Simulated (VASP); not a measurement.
# Cu (Fm-3m) in VASP: single point with r2SCAN

Aim: the single point of Cu with r2SCAN.

Program: VASP 6.6.1. These are calculated values, not measurements. Logs are shortened: lines on timing, memory, paths and dates and some standing lists are left out, and cuts for length are marked.

## (1) The cell of the first run

It takes space group Fm-3m (No. 225, cubic). Conventional cell: a = 3.206 Å, b = 3.206 Å, c = 3.206 Å, α = 90.00°, β = 90.00°, γ = 90.00°. Within 3.0 Å of Cu (site symmetry m-3m) lie 12 Cu at 2.27 Å.

## (2) Single point, r2SCAN (8.24 Å³/atom)

POSCAR reads:

```
Cu
1.0
    0.0000000000      1.6030486175      1.6030486175
    1.6030486175      0.0000000000      1.6030486175
    1.6030486175      1.6030486175      0.0000000000
Cu
1
Direct
    0.0000000000      0.0000000000      0.0000000000
```

INCAR.step1 reads:

```
  ALGO = Normal
  EDIFF = 1E-5
  ENCUT = 660
  GGA = PE
  GGA_COMPAT = False
  ISMEAR = -1
  LASPH = True
  LCHARG = False
  LREAL = False
  LWAVE = True
  NBANDS = 12
  NELM = 120
  PREC = Accurate
  SIGMA = 0.1
```

INCAR.step2 reads:

```
  ALGO = Normal
  EDIFF = 1E-6
  ENCUT = 660
  GGA_COMPAT = False
  ISIF = 2
  ISMEAR = -1
  ISTART = 1
  LASPH = True
  LCHARG = False
  LMIXTAU = True
  LREAL = False
  LWAVE = False
  METAGGA = R2SCAN
  NBANDS = 12
  NELM = 120
  PREC = Accurate
  SIGMA = 0.1
```

KPOINTS reads:

```
k-points
0
Gamma
  20 20 20
```

Potentials or basis: VASP PAW PBE potentials, release 64 (Cu).

Started as:

```bash
$ cat potpaw_PBE.64/Cu/POTCAR > POTCAR
$ cp INCAR.step1 INCAR
$ mpirun -np 1 vasp_std > vasp.out
$ cp INCAR.step2 INCAR
$ mpirun -np 1 vasp_std > vasp.out
```

OUTCAR:

```text
EDIFF = 1E-6
   ENCUT = 660
   ISIF = 2
   ISMEAR = -1
   ISTART = 1
   LASPH = True
   LREAL = False
   METAGGA = R2SCAN
   NELM = 120
   PREC = Accurate

 ion  position               nearest neighbor table
   1  0.000  0.000  0.000-

  LATTYP: Found a face centered cubic cell.
 ALAT       =     3.2060972350

  Lattice vectors:

 A1 = (   0.0000000000,   1.6030486175,   1.6030486175)
 A2 = (   1.6030486175,   0.0000000000,   1.6030486175)
 A3 = (   1.6030486175,   1.6030486175,   0.0000000000)

Analysis of symmetry for initial positions (statically):
=====================================================================
 Subroutine PRICEL returns:
 Original cell was already a primitive cell.

 Routine SETGRP: Setting up the symmetry group for a
 face centered cubic supercell.

 Subroutine GETGRP returns: Found 48 space group operations
 (whereof 48 operations were pure point group operations)
 out of a pool of 48 trial point group operations.

The static configuration has the point symmetry O_h .

Analysis of symmetry for dynamics (positions and initial velocities):
=====================================================================
 Subroutine PRICEL returns:
 Original cell was already a primitive cell.

 Routine SETGRP: Setting up the symmetry group for a
 face centered cubic supercell.

 Subroutine GETGRP returns: Found 48 space group operations
 (whereof 48 operations were pure point group operations)
 out of a pool of 48 trial point group operations.

The dynamic configuration has the point symmetry O_h .

 Subroutine INISYM returns: Found 48 space group operations
 (whereof 48 operations are pure point group operations),
 and found     1 'primitive' translations

----------------------------------------------------------------------------------------

                                     Primitive cell

  volume of cell :       8.2389

  direct lattice vectors                    reciprocal lattice vectors
     0.000000000  1.603048618  1.603048618    -0.311905699  0.311905699  0.311905699
     1.603048618  0.000000000  1.603048618     0.311905699 -0.311905699  0.311905699
     1.603048618  1.603048618  0.000000000     0.311905699  0.311905699 -0.311905699

  length of vectors
     2.267053096  2.267053096  2.267053096     0.540236518  0.540236518  0.540236518

  position of ions in fractional coordinates (direct lattice)
     0.000000000  0.000000000  0.000000000

  ion indices of the primitive-cell ions
   primitive index   ion index
                 1           1

[... 78 lines left out ...]
   ISYM   =      2    0-nonsym 1-usesym 2-fastsym
   POTIM  = 0.5000    time-step for ionic-motion
   TEBEG  =    0.0;   TEEND  =   0.0 temperature during run
   PSTRESS=    0.0 pullay stress
   NELECT =      11.0000    total number of electrons
   NUPDOWN=      -1.0000    fix difference up-down
   EMIN   =  10.00;   EMAX   =-10.00  energy-range for DOS
   EFERMI =   0.00;   METHOD = LEGACY
   ISMEAR =    -1;   SIGMA  =   0.10  broadening in eV -4-tet -1-fermi 0-gaus
   EFERMI_NEDOS =   21; number of points for ismear=-14 and -15
   IALGO  =     38    algorithm
   IMIX   =      4    mixing-type and parameters
     AMIX     =   0.40;   BMIX     =  1.00
     AMIX_MAG =   1.60;   BMIX_MAG =  1.00
  volume/ion in A,a.u.               =       8.24        55.60
  Fermi-wavevector in a.u.,A,eV,Ry     =   1.802668  3.406548 44.213644  3.249611
  Thomas-Fermi vector in A             =   2.862937
   LORBIT       =      0    0 simple, 1 ext, 2 COOP (PROOUT), +10 PAW based schemes
   METAGGA = R2SCAN    functional components
   LHFCALC =     F    Hartree Fock is set to
   AEXX    =    0.0000 exact exchange contribution
   IVDW    =     0    specifies the selected vdW correction
   LEPSILON=     F    determine dielectric tensor
   LRPA    =     F    only Hartree local field effects (RPA)
 non-spin polarized calculation
  energy-cutoff  :      660.00
  volume of cell :        8.24
 maximum number of plane-waves:       332
   NGX =  9   NGY =  9   NGZ =  9

 number of electron      11.0000005 magnetization

 Free energy of the ion-electron system (eV)
  ---------------------------------------------------
  ext. energy  EPLUGINS =         0.00000000
  ---------------------------------------------------
  free energy    TOTEN  =        -9.93596164 eV

  energy without entropy =       -9.92823151  energy(sigma->0) =       -9.93209658

 E-fermi :  12.9504     XC(G=0): -16.3466

 val. band max:       12.8838767605   @ k =   0.4500   0.3500   0.0000
 cond. band min:      12.9699446745   @ k =   0.5000   0.3000   0.1500
 fundamental gap:      0.0860679140
 Fermi energy:        12.9504444182

 k-point     1 :       0.0000    0.0000    0.0000
  band No.  band energies     occupation
      1      -0.0833      2.00000
      2       8.2182      2.00000
      3       8.2182      2.00000
      4       8.2182      2.00000
      5       9.6608      2.00000
      6       9.6608      2.00000
      7      38.9978      0.00000
      8      45.1064      0.00000
      9      45.1064      0.00000
     10      45.1064      0.00000
     11      48.5959      0.00000
     12      48.5959      0.00000
[... 331 lines left out ...]
 k-point    24 :      -0.3500    0.0500    0.0000
  band No.  band energies     occupation
      1       4.5908      2.00000
      2       8.2269      2.00000
      3       8.3035      2.00000
      4       8.4161      2.00000
      5      10.2154      2.00000
      6      10.6786      2.00000
      7      23.0663      0.00000
      8      37.2332      0.00000
      9      40.9408      0.00000
     10      43.8852      0.00000
     11      45.2143      0.00000
     12      47.5962      0.00000

 [... further k-points ...]

------------------------ aborting loop because EDIFF is reached ----------------------------------------

  FORCE on cell =-STRESS in cart. coord.  units (eV):
  Direction    XX          YY          ZZ          XY          YZ          ZX
  --------------------------------------------------------------------------------------
  -------------------------------------------------------------------------------------
  Total        6.2776461      6.2776461      6.2776461     -0.0000000     -0.0000000     -0.0000000
  in kB     1220.7798067   1220.7798067   1220.7798067     -0.0000000     -0.0000000     -0.0000000
  external PRESSURE =    1220.7798067 kB  Pullay stress =       0.0000000 kB

 VOLUME and BASIS-vectors are now :
 -----------------------------------------------------------------------------
  energy-cutoff  :      660.00
  volume of cell :        8.24
      direct lattice vectors                 reciprocal lattice vectors
     0.000000000  1.603048618  1.603048618    -0.311905699  0.311905699  0.311905699
     1.603048618  0.000000000  1.603048618     0.311905699 -0.311905699  0.311905699
     1.603048618  1.603048618  0.000000000     0.311905699  0.311905699 -0.311905699

 POSITION                                       TOTAL-FORCE (eV/Angst)
 -----------------------------------------------------------------------------------
      0.00000      0.00000      0.00000         0.000000     -0.000000     -0.000000
 -----------------------------------------------------------------------------------
    total drift:                                0.000000     -0.000000      0.000000

  FREE ENERGIE OF THE ION-ELECTRON SYSTEM (eV)
  ---------------------------------------------------
  free  energy   TOTEN  =        -9.9359616434 eV

  energy  without entropy=       -9.9282315091  energy(sigma->0) =       -9.93209658
```

Wall time 2.6 min (1 thread of Intel Xeon 8481C, shared host); peak memory 0.16 GiB.

Results:

```
Free energy            : -9.9360 eV
Pressure               : 122.1 GPa
Band gap on the k mesh : zero (an odd number of electrons rules out a gap without spin polarisation)
```

Caveat: the cell stands under pressure; the PAW data sets were made with another functional, which shifts forces and pressure a little.

The gap in the log of VASP goes by the Fermi energy; the results here count the filled bands.